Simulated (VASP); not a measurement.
Input of a VASP 6.6.1 run:

File POSCAR:

```
BaTe
1.0
    0.0000000000      3.5323868441      3.5323868441
    3.6743887952      0.0000000000      3.5323868441
    3.6743887952      3.5323868441      0.0000000000
Ba Te
1 1
Direct
    0.0000000000      0.0000000000      0.0000000000
    0.5000000000      0.5000000000      0.5000000000
```

Contents of INCAR.step1:

```
PREC     = Accurate       # precision mode
ENCUT    = 520            # plane-wave cutoff, eV
ISMEAR   = 0              # smearing method
SIGMA    = 0.01           # smearing width, eV
LREAL    = False          # projectors in reciprocal space
LASPH    = True           # aspherical terms in the spheres
NELM     = 80             # most SCF steps
NBANDS   = 15             # bands
GGA      = PE             # functional
ALGO     = Normal         # electronic algorithm
EDIFF    = 1E-4           # SCF threshold, eV
LWAVE    = True           # write WAVECAR
LCHARG   = False          # write CHGCAR
```

Contents of INCAR.step2:

```
PREC     = Accurate       # precision mode
ENCUT    = 520            # plane-wave cutoff, eV
EDIFF    = 1E-6           # SCF threshold, eV
ISMEAR   = 0              # smearing method
SIGMA    = 0.01           # smearing width, eV
LREAL    = False          # projectors in reciprocal space
LASPH    = True           # aspherical terms in the spheres
NELM     = 80             # most SCF steps
ALGO     = Normal         # electronic algorithm
ISIF     = 2              # what is computed and relaxed
LWAVE    = False          # write WAVECAR
LCHARG   = False          # write CHGCAR
METAGGA  = R2SCAN         # meta-GGA
LMIXTAU  = True         
NBANDS   = 15             # bands
ISTART   = 1
```

File KPOINTS:

```
regular mesh
0
Gamma
  6 6 6
```

Potentials or basis: VASP PAW PBE potentials, release 64 (Ba_sv, Te).

Launch:

```console
$ cat potpaw_PBE.64/Ba_sv/POTCAR potpaw_PBE.64/Te/POTCAR > POTCAR
$ cp INCAR.step1 INCAR
$ mpirun -np 1 vasp_std > vasp.out
$ cp INCAR.step2 INCAR
$ mpirun -np 1 vasp_std > vasp.out
```

Question: Predict the pressure.

Answer: -0.7 GPa.

Question: Predict the band gap on the k mesh.

Answer: 1.98 eV (least direct gap 2.34 eV).

Stress tensor (GPa, compression positive):
```
-2.07  0.00  0.00
 0.00 -0.07  0.00
 0.00  0.00 -0.07
```

Caveat: the cell differs from its parent crystal (uniaxial x strain +4.0%); the PAW data sets were made with another functional, which shifts forces and pressure a little; spin-orbit coupling is left out, which moves the levels of the heavy elements. A k mesh can miss the band edges.

Cost: the r2SCAN single point behind this (2 atoms in its input) took 6.8 min on one MPI rank of Intel Xeon 8259CL. The host was shared with other jobs, which can slow a run.
